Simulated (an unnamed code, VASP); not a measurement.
**Two plane-wave programs on SnSe2**

```xyz
3
Lattice="3.8110 0.0000 0.0000 -1.9055 3.3004 0.0000 0.0000 0.0000 6.0133" Properties=species:S:1:pos:R:3 pbc="T T T"
Sn    0.0000    0.0000    0.0000
Se    0.0000    2.2003    1.6009
Se    1.9055    1.1001    4.4124
```

Change from the starting cell: z stretched by -2 %, ions relaxed.

Alike in both runs: functional PBE; k mesh 13 × 13 × 7; occupations fermi-dirac, width 0.02 eV; no spin polarisation.

The unnamed code relaxed the structure, and its values are those at the end. VASP's run is a single point on that final structure, the one shown.

|  | VASP | unnamed code |
| --- | --- | --- |
| version | VASP 6.6.1 | unnamed code |
| potentials or method | VASP PAW PBE potentials, release 64 (Sn_d, Se) | plane-wave PAW, scalar-relativistic |
| plane-wave cutoff (eV) | 520 | 420 |
| valence electrons in the cell | 26 | 46 |

```tsv
	VASP	unnamed code	unnamed code less VASP
pressure (GPa)	3.3	3.2	-0.08
rms of the force components (eV/Å)	0.006	0.000	-0.0058
```

VASP's potentials hold 26 valence electrons a cell and the unnamed code's 46, so a difference there can come from the potentials and not from the codes. The unnamed code's warnings: stress scf threshold loose.

Run times:

|  | unnamed code | VASP |
| --- | --- | --- |
| wall time | 52 s | not given |
| run on | 1 thread | 1 core |
| processor | Arm Neoverse V2 | Intel Xeon Platinum 8259CL (Skylake/Cascade Lake) |
| launch command | `dft run input.yaml --threads 1 --pin off --max-ram 3072MiB --backend cpu --events-out ev --progress --plain --runs-dir out` | `mpirun -np 1 vasp_std > vasp.out` |

Each time is that of a single run on a shared host, so it is rough. The unnamed code's time covers its whole relaxation, of 4 steps. The unnamed code was a development build.
